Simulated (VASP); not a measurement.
Wanted: the native input for a VASP 6.6.1 run.

```yaml
Task: single point
Functional: PBEsol
Potentials_or_basis: VASP PAW PBE potentials, release 64 (Ni, O)
Cutoff: 520 eV
k_mesh: 8 × 8 × 14
Occupations: gaussian, width 0.15 eV
Spin: no spin polarisation
Dipole_correction: no
Further_INCAR_settings: ALGO = Normal; EDIFF = 1e-06; NBANDS = 36
```

The structure of Ni3O4 lies in POSCAR:

```
Ni3O4
1.0
    2.9242323582     -3.9238236797      0.0000000000
    2.9242323582      3.9238236797      0.0000000000
    0.0000000000      0.0000000000      2.8472645958
Ni O
3 4
Direct
    0.5003206885     -0.0003437147      0.5000000000
   -0.0003437147      0.5003206885      0.5000000000
   -0.0054737493     -0.0054737493      0.0000000000
    0.7981479853      0.7981479853      0.5000000000
    0.2223702201      0.2223702201      0.5000000000
    0.2369879886      0.7626590940      0.0000000000
    0.7626590940      0.2369879886      0.0000000000
```

This cell differs from its parent crystal: atoms displaced along a vibrational mode.

One way to write it, as run:

INCAR

```
SYSTEM = Ni3O4
ALGO = Normal ; EDIFF = 1E-6
ENCUT = 520 ; GGA = PS
ISIF = 2 ; ISMEAR = 0
LASPH = .TRUE. ; LCHARG = .TRUE.
LELF = .TRUE. ; LREAL = .FALSE.
LVHAR = .TRUE. ; LWAVE = .FALSE.
NBANDS = 36 ; NELM = 100
PREC = Accurate ; SIGMA = 0.15
```

KPOINTS

```
k-points
0
G
  8 8 14
  0 0 0
```

Potentials or basis: VASP PAW PBE potentials, release 64 (Ni, O).

The run is started by

```console
$ cat potpaw_PBE.64/Ni/POTCAR potpaw_PBE.64/O/POTCAR > POTCAR
$ mpirun -np 1 vasp_std > vasp.out
```

Results of the run:

```
Pressure               : 0.8 GPa
Largest force          : 2.304 eV/Å
Band gap on the k mesh : zero (bands 27 and 28 overlap by 0.31 eV)
```

Caveat: the cell differs from its parent crystal (atoms displaced along a vibrational mode); the PAW data sets were made with another functional, which shifts forces and pressure a little; the run has no spin polarisation; semilocal functionals often make such compounds metallic where correlation or magnetic order opens a gap, which also shifts bond lengths.

Run time: 9.2 min on 1 thread of Intel(R) Xeon(R) Platinum 8488C (Sapphire Rapids), on a shared host, peak memory 0.4 GiB.
